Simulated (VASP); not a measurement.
# InGaN2 (P3m1) in VASP: a series of runs

The runs below take InGaN2 through single point, relaxation of cell and atoms, with LDA.

Everything below comes from runs of VASP 6.6.1. Logs are shortened: lines on timing, memory, paths and dates and some standing lists are left out, and cuts for length are marked.

## Step 1: The cell of the first run

Symmetry: P3m1, No. 156, trigonal system. The conventional cell has a = 3.320 Å, b = 3.320 Å, c = 5.454 Å, α = 90.00°, β = 90.00°, γ = 120.00°. Within 2.8 Å of In (site symmetry 3m) lie 4 N at 2.08 to 2.15 Å. Within 2.5 Å of Ga (site symmetry 3m) lie 4 N at 1.91 to 2.00 Å. N (site symmetry 3m) has 1 Ga at 1.91 Å and 3 In at 2.08 Å within 2.5 Å. N (site symmetry 3m) has 3 Ga at 2.00 Å and 1 In at 2.15 Å within 2.7 Å.

## Step 2: Single point, LDA

The input, INCAR:

```
SYSTEM = InGaN2
ALGO = Normal
EDIFF = 1E-6
ENCUT = 600
GGA = CA
GGA_COMPAT = .False.
ISIF = 2
ISMEAR = 0
LASPH = .True.
LCHARG = .False.
LREAL = .False.
LWAVE = .False.
NBANDS = 26
NELM = 120
PREC = Accurate
SIGMA = 0.01
```

The input, KPOINTS:

```
k-points
0
Gamma
  12 12 8
  0 0 0
```

The input, POSCAR:

```
InGaN2
1.0
    3.3200148251      0.0000000000      0.0000000000
   -1.6600074125      2.8752171795      0.0000000000
    0.0000000000      0.0000000000      5.4541981480
In Ga N
1 1 2
Direct
    0.0000000000      0.0000000000      0.9966272667
    0.6666666667      0.3333333333      0.4958867047
    0.6666666667      0.3333333333      0.1465559553
    0.0000000000      0.0000000000      0.6025290734
```

Potentials or basis: VASP PAW LDA potentials, release 64 (In_d, Ga_d, N).

Started as:

```
$ cat potpaw_LDA.64/In_d/POTCAR potpaw_LDA.64/Ga_d/POTCAR potpaw_LDA.64/N/POTCAR > POTCAR
$ mpirun -np 1 vasp_std > vasp.out
```

OUTCAR:

```text
SYSTEM = InGaN2
   EDIFF = 1E-6
   ENCUT = 600
   GGA = CA
   ISIF = 2
   ISMEAR = 0
   LASPH = .True.
   LREAL = .False.
   NELM = 120
   PREC = Accurate

 ion  position               nearest neighbor table
   1  0.000  0.000  0.997-   3 2.08   3 2.08   3 2.08   4 2.15   2 3.33   2 3.33   2 3.33   2 3.34
                             2 3.34   2 3.34
   2  0.667  0.333  0.496-   3 1.91   4 2.00   4 2.00   4 2.00   1 3.33   1 3.33   1 3.33   1 3.34
                             1 3.34   1 3.34
   3  0.667  0.333  0.147-   2 1.91   1 2.08   1 2.08   1 2.08
   4  0.000  0.000  0.603-   2 2.00   2 2.00   2 2.00   1 2.15

  LATTYP: Found a hexagonal cell.
 ALAT       =     3.3200148251
 C/A-ratio  =     1.6428234316

  Lattice vectors:

 A1 = (   3.3200148251,   0.0000000000,   0.0000000000)
 A2 = (  -1.6600074125,   2.8752171795,   0.0000000000)
 A3 = (   0.0000000000,   0.0000000000,   5.4541981480)

Analysis of symmetry for initial positions (statically):
=====================================================================
 Subroutine PRICEL returns:
 Original cell was already a primitive cell.

 Routine SETGRP: Setting up the symmetry group for a
 hexagonal supercell.

 Subroutine GETGRP returns: Found  6 space group operations
 (whereof  6 operations were pure point group operations)
 out of a pool of 24 trial point group operations.

The static configuration has the point symmetry C_3v.

Analysis of symmetry for dynamics (positions and initial velocities):
=====================================================================
 Subroutine PRICEL returns:
 Original cell was already a primitive cell.

 Routine SETGRP: Setting up the symmetry group for a
 hexagonal supercell.

 Subroutine GETGRP returns: Found  6 space group operations
 (whereof  6 operations were pure point group operations)
 out of a pool of 24 trial point group operations.

The dynamic configuration has the point symmetry C_3v.

 Subroutine INISYM returns: Found  6 space group operations
 (whereof  6 operations are pure point group operations),
 and found     1 'primitive' translations

----------------------------------------------------------------------------------------

                                     Primitive cell

  volume of cell :      52.0645

  direct lattice vectors                    reciprocal lattice vectors
     3.320014825  0.000000000  0.000000000     0.301203474  0.173899907  0.000000000
    -1.660007412  2.875217179  0.000000000     0.000000000  0.347799814  0.000000000
     0.000000000  0.000000000  5.454198148     0.000000000  0.000000000  0.183345007

  length of vectors
     3.320014825  3.320014825  5.454198148     0.347799814  0.347799814  0.183345007

  position of ions in fractional coordinates (direct lattice)
     0.000000000  0.000000000  0.996627267
     0.666666667  0.333333333  0.495886705
     0.666666667  0.333333333  0.146555955
     0.000000000  0.000000000  0.602529073

  ion indices of the primitive-cell ions
   primitive index   ion index
                 1           1
                 2           2
                 3           3
                 4           4

----------------------------------------------------------------------------------------

 KPOINTS: k-points

Automatic generation of k-mesh.
 Grid dimensions read from file:
 generate k-points for:   12   12    8

 Generating k-lattice:

  Cartesian coordinates                     Fractional coordinates (reciprocal lattice)
     0.025100290  0.014491659  0.000000000     0.083333333 -0.000000000  0.000000000
     0.000000000  0.028983318  0.000000000     0.000000000  0.083333333  0.000000000
     0.000000000  0.000000000  0.022918126     0.000000000  0.000000000  0.125000000

  Length of vectors
     0.028983318  0.028983318  0.022918126

  Shift w.r.t. Gamma in fractional coordinates (k-lattice)
     0.000000000  0.000000000  0.000000000

 Subroutine IBZKPT returns following result:
 ===========================================

 Found    131 irreducible k-points:

 Following reciprocal coordinates:
            Coordinates               Weight
  0.000000  0.000000  0.000000      1.000000
  0.083333 -0.000000  0.000000      6.000000
  0.166667 -0.000000  0.000000      6.000000
  0.250000 -0.000000  0.000000      6.000000
  0.333333 -0.000000  0.000000      6.000000
  0.416667 -0.000000  0.000000      6.000000
[... 16 lines left out ...]
  0.166667 -0.000000  0.125000      6.000000
  0.000000  0.166667  0.125000      6.000000
 [... further k-points ...]
   k-points           NKPTS =    131   k-points in BZ     NKDIM =    131   number of bands    NBANDS=     26
   number of dos      NEDOS =    301   number of ions     NIONS =      4
   total plane-waves  NPLWV =  37632
   dimension x,y,z NGX =    28 NGY =   28 NGZ =   48
   dimension x,y,z NGXF=    56 NGYF=   56 NGZF=   96
   ions per type =               1   1   2
   NGX,Y,Z   is equivalent  to a cutoff of  14.02, 14.02, 14.63 a.u.
   NGXF,Y,Z  is equivalent  to a cutoff of  28.04, 28.04, 29.26 a.u.
 SYSTEM =  InGaN2
   PREC   = accura    normal or accurate (medium, high low for compatibility)
   ISTART =      0    job   : 0-new  1-cont  2-samecut
   ICHARG =      2    charge: 1-file 2-atom 10-const
   ISPIN  =      1    spin polarized calculation?
   LNONCOLLINEAR =      F non collinear calculations
   LSORBIT =      F    spin-orbit coupling
   LASPH  =      T    aspherical Exc in radial PAW
   ENCUT  =  600.0 eV  44.10 Ry    6.64 a.u.   6.63  6.63 10.89*2*pi/ulx,y,z
   NELM   =    120;   NELMIN=  2; NELMDL= -5     # of ELM steps
   EDIFF  = 0.1E-05   stopping-criterion for ELM
   LREAL  =      F    real-space projection
   EDIFFG = 0.1E-04   stopping-criterion for IOM
   NSW    =      0    number of steps for IOM
   IBRION =     -1    ionic relax: 0-MD 1-quasi-New 2-CG
   NFREE  =      0    steps in history (QN), initial steepest desc. (CG)
   ISIF   =      2    stress and relaxation
   ISYM   =      2    0-nonsym 1-usesym 2-fastsym
   POTIM  = 0.5000    time-step for ionic-motion
   TEBEG  =    0.0;   TEEND  =   0.0 temperature during run
   PSTRESS=    0.0 pullay stress
   NELECT =      36.0000    total number of electrons
   NUPDOWN=      -1.0000    fix difference up-down
   EMIN   =  10.00;   EMAX   =-10.00  energy-range for DOS
   EFERMI =   0.00;   METHOD = LEGACY
   ISMEAR =     0;   SIGMA  =   0.01  broadening in eV -4-tet -1-fermi 0-gaus
   EFERMI_NEDOS =   21; number of points for ismear=-14 and -15
   IALGO  =     38    algorithm
   IMIX   =      4    mixing-type and parameters
     AMIX     =   0.40;   BMIX     =  1.00
     AMIX_MAG =   1.60;   BMIX_MAG =  1.00
  volume/ion in A,a.u.               =      13.02        87.84
  Fermi-wavevector in a.u.,A,eV,Ry     =   1.447644  2.735651 28.513368  2.095673
  Thomas-Fermi vector in A             =   2.565575
   LORBIT       =      0    0 simple, 1 ext, 2 COOP (PROOUT), +10 PAW based schemes
   GGA     = CA    functional components
   LHFCALC =     F    Hartree Fock is set to
   AEXX    =    0.0000 exact exchange contribution
   IVDW    =     0    specifies the selected vdW correction
   LEPSILON=     F    determine dielectric tensor
   LRPA    =     F    only Hartree local field effects (RPA)
 non-spin polarized calculation
 Gauss-broadening in eV      SIGMA  =   0.01
  energy-cutoff  :      600.00
  volume of cell :       52.06
 maximum number of plane-waves:      1768
 NGX is ok and might be reduce to    28
   NGX = 13   NGY = 13   NGZ = 21

 number of electron      35.9999996 magnetization

 Free energy of the ion-electron system (eV)
  ---------------------------------------------------
  ext. energy  EPLUGINS =         0.00000000
  ---------------------------------------------------
  free energy    TOTEN  =       -26.01367340 eV

  energy without entropy =      -26.01367340  energy(sigma->0) =      -26.01367340

 E-fermi :   6.3412     XC(G=0): -11.7348

 val. band max:        6.2985780232   @ k =   0.0000   0.0000   0.0000
 cond. band min:       6.7605494022   @ k =   0.0000   0.0000   0.0000
 fundamental gap:      0.4619713790
 Fermi energy:         6.3411538498

 k-point     1 :       0.0000    0.0000    0.0000
  band No.  band energies     occupation
      1      -9.2033      2.00000
      2      -8.8239      2.00000
      3      -7.5290      2.00000
      4      -7.5290      2.00000
      5      -7.4514      2.00000
      6      -7.3487      2.00000
[... 18 lines left out ...]
     25      17.6492      0.00000
     26      17.6492      0.00000

 k-point     2 :       0.0833   -0.0000    0.0000
  band No.  band energies     occupation
      1      -9.1625      2.00000
      2      -8.8175      2.00000
      3      -7.5197      2.00000
      4      -7.5125      2.00000
      5      -7.4363      2.00000
      6      -7.3504      2.00000
[... 18 lines left out ...]
     25      17.1597      0.00000
     26      17.6708      0.00000

 k-point     3 :       0.1667   -0.0000    0.0000
  band No.  band energies     occupation
      1      -9.0690      2.00000
      2      -8.7991      2.00000
      3      -7.4955      2.00000
      4      -7.4736      2.00000
      5      -7.3927      2.00000
      6      -7.3473      2.00000
[... 18 lines left out ...]
     25      17.0315      0.00000
     26      17.6588      0.00000

 k-point     4 :       0.2500   -0.0000    0.0000
  band No.  band energies     occupation
      1      -8.9964      2.00000
      2      -8.7611      2.00000
      3      -7.4671      2.00000
      4      -7.4492      2.00000
      5      -7.3847      2.00000
      6      -7.3419      2.00000
[... 18 lines left out ...]
     25      16.9040      0.00000
     26      17.7647      0.00000
[... 496 lines left out ...]
      1      -9.1377      2.00000
      2      -8.8117      2.00000
      3      -7.5195      2.00000
      4      -7.5162      2.00000
      5      -7.4105      2.00000
      6      -7.3510      2.00000
[... 18 lines left out ...]
     25      17.0417      0.00000
     26      17.4881      0.00000

 k-point    23 :       0.1667   -0.0000    0.1250
  band No.  band energies     occupation
      1      -9.0523      2.00000
      2      -8.7898      2.00000
      3      -7.4959      2.00000
      4      -7.4778      2.00000
      5      -7.3876      2.00000
      6      -7.3457      2.00000
[... 18 lines left out ...]
     25      16.7426      0.00000
     26      17.6985      0.00000

 k-point    24 :       0.0000    0.1667    0.1250
  band No.  band energies     occupation
      1      -9.0499      2.00000
      2      -8.7918      2.00000
      3      -7.4945      2.00000
      4      -7.4850      2.00000
      5      -7.3639      2.00000
      6      -7.3496      2.00000
[... 18 lines left out ...]
     25      16.6053      0.00000
     26      17.4600      0.00000

 [... further k-points ...]

------------------------ aborting loop because EDIFF is reached ----------------------------------------

  FORCE on cell =-STRESS in cart. coord.  units (eV):
  Direction    XX          YY          ZZ          XY          YZ          ZX
  --------------------------------------------------------------------------------------
  -------------------------------------------------------------------------------------
  Total        0.1828263      0.1828263      0.1950949      0.0000000      0.0000000     -0.0000000
  in kB        5.6261022      5.6261022      6.0036435      0.0000000      0.0000000     -0.0000000
  external PRESSURE =       5.7519493 kB  Pullay stress =       0.0000000 kB

 VOLUME and BASIS-vectors are now :
 -----------------------------------------------------------------------------
  energy-cutoff  :      600.00
  volume of cell :       52.06
      direct lattice vectors                 reciprocal lattice vectors
     3.320014825  0.000000000  0.000000000     0.301203474  0.173899907  0.000000000
    -1.660007412  2.875217179  0.000000000     0.000000000  0.347799814  0.000000000
     0.000000000  0.000000000  5.454198148     0.000000000  0.000000000  0.183345007

 POSITION                                       TOTAL-FORCE (eV/Angst)
 -----------------------------------------------------------------------------------
      0.00000      0.00000      5.43580         0.000000      0.000000      0.007159
      1.66001      0.95841      2.70466         0.000000      0.000000      0.006561
      1.66001      0.95841      0.79935        -0.000000      0.000000     -0.032757
      0.00000      0.00000      3.28631         0.000000     -0.000000      0.019037
 -----------------------------------------------------------------------------------
    total drift:                               -0.000001     -0.000000      0.000050

  FREE ENERGIE OF THE ION-ELECTRON SYSTEM (eV)
  ---------------------------------------------------
  free  energy   TOTEN  =       -26.0136734010 eV

  energy  without entropy=      -26.0136734010  energy(sigma->0) =      -26.01367340
```

Run time: 5.8 min. Hardware: 1 thread of Oxide Virtual Turin-like, shared host; peak memory 0.3 GiB.

Results:

* Free energy: -26.0137 eV
* Pressure: 0.6 GPa
* Largest force: 0.033 eV/Å
* Band gap on the k mesh: 0.46 eV

Forces in eV/Å, atoms in the order of the input:
```
In   0.000  0.000  0.007
Ga   0.000  0.000  0.007
N    0.000  0.000 -0.033
N    0.000  0.000  0.019
```

Levels at points of the mesh, in eV from the valence-band top:
| k point | band 16 | band 17 | band 18 | band 19 | band 20 | band 21 |
| --- | --- | --- | --- | --- | --- | --- |
| (0.00, 0.00, 0.00) | -0.36 | 0.00 | 0.00 | 0.46 | 3.39 | 7.48 |
| (0.50, 0.00, 0.00) | -2.84 | -2.30 | -0.96 | 4.01 | 4.95 | 5.02 |
| (0.00, 0.00, 0.50) | -1.05 | -0.27 | -0.27 | 2.65 | 3.29 | 6.53 |
| (0.50, 0.00, 0.50) | -2.30 | -1.76 | -1.58 | 3.28 | 3.78 | 6.36 |

Caveat: semilocal functionals underestimate gaps, and a narrow one can read as zero; spin-orbit coupling is left out, which moves the levels of the heavy elements.

## Step 3: Relaxation of cell and atoms, LDA, target pressure 15 GPa, at which the enthalpy is minimised

This run uses another cell than the first one, of 12.46 Å³/atom.

The input, INCAR:

```
PREC = Accurate
ENCUT = 600
EDIFF = 1E-7
ISMEAR = 0
SIGMA = 0.01
LREAL = False
LASPH = True
NELM = 120
ALGO = Normal
ISIF = 3
LWAVE = False
LCHARG = False
IBRION = 2
NSW = 80
EDIFFG = -0.001
PSTRESS = 150.0
GGA_COMPAT = False
NELMIN = 4
```

The input, KPOINTS:

```
Automatic mesh
0
Gamma
  12 12 8
```

The input, POSCAR:

```
InGaN2
1.0
    3.2675223143      0.0000000000      0.0000000000
   -1.6337611571      2.8297573317      0.0000000000
    0.0000000000      0.0000000000      5.3893386294
In Ga N
1 1 2
Direct
    0.0000000000      0.0000000000      0.9950273362
    0.6666666667      0.3333333333      0.4965744374
    0.6666666667      0.3333333333      0.1477308443
    0.0000000000      0.0000000000      0.6022663822
```

Potentials or basis: VASP PAW LDA potentials, release 64 (In_d, Ga_d, N).

Started as:

```
$ cat potpaw_LDA.64/In_d/POTCAR potpaw_LDA.64/Ga_d/POTCAR potpaw_LDA.64/N/POTCAR > POTCAR
$ mpirun -np 1 vasp_std > vasp.out
```

It took 28 min on 1 thread of Oxide Virtual Turin-like, shared host; peak memory 0.28 GiB.

Results (log left out):

| Property | Result |
| --- | --- |
| Free energy | -25.8431 eV |
| Relaxed volume | 12.10 Å³/atom |
| Relaxed cell | a = 3.233 Å, b = 3.233 Å, c = 5.347 Å, α = 90.00°, β = 90.00°, γ = 120.00° |
| Space group after relaxing (to 0.1 Å) | P3m1 (No. 156) |
| Energy change on relaxing (the run minimises the enthalpy) | +26.4 meV/atom |
| Ionic steps | 15 |
| Pressure after relaxing | 15.0 GPa |
| Band gap on the k mesh | 0.69 eV |

The path:
```
step  energy change (eV)  largest force (eV/Å)  pressure (GPa)  volume (Å³)
   1              0.0000                0.0371            8.70        49.83
   2              0.3633                0.3081           26.03        46.38
   3              0.1014                0.1076           14.90        48.45
   4              0.1039                0.1101           15.02        48.42
   5              0.1061                0.0435           15.06        48.39
   6              0.1059                0.0433           15.04        48.39
   7              0.1045                0.0107           14.95        48.41
   8              0.1045                0.0108           14.95        48.41
   9              0.1061                0.0156           15.03        48.39
  10              0.1059                0.0150           15.01        48.39
  11              0.1059                0.0006           15.02        48.39
  12              0.1059                0.0004           15.02        48.39
  13              0.1051                0.0009           14.95        48.40
  14              0.1057                0.0006           15.02        48.39
  15              0.1055                0.0008           15.00        48.40
```

Final structure:
```
In Ga N
1.0
     3.23283    0.00000    0.00000
    -1.61642    2.79971    0.00000
     0.00000    0.00000    5.34712
In Ga N
1 1 2
Direct
  0.00000 0.00000 0.99401
  0.66667 0.33333 0.49695
  0.66667 0.33333 0.14831
  0.00000 0.00000 0.60234
```

Levels at points of the mesh, in eV from the valence-band top:
```
           k point  band 15  band 16  band 17  band 18  band 19  band 20  band 21  band 22
(0.00, 0.00, 0.00)    -1.48    -0.44     0.00     0.00     0.69     3.77     7.71     9.42
(0.50, 0.00, 0.00)    -4.49    -3.18    -2.60    -1.04     4.18     5.04     5.24     8.09
(0.00, 0.00, 0.50)    -1.23    -1.23    -0.28    -0.28     2.87     3.61     6.77     8.87
(0.50, 0.00, 0.50)    -2.66    -2.53    -2.02    -1.69     3.37     3.86     6.78     8.24
```

Caveat: the cell is relaxed towards a set pressure, so the run minimises the enthalpy, not the energy; semilocal functionals underestimate gaps, and a narrow one can read as zero; spin-orbit coupling is left out, which moves the levels of the heavy elements. A k mesh can miss the band edges.
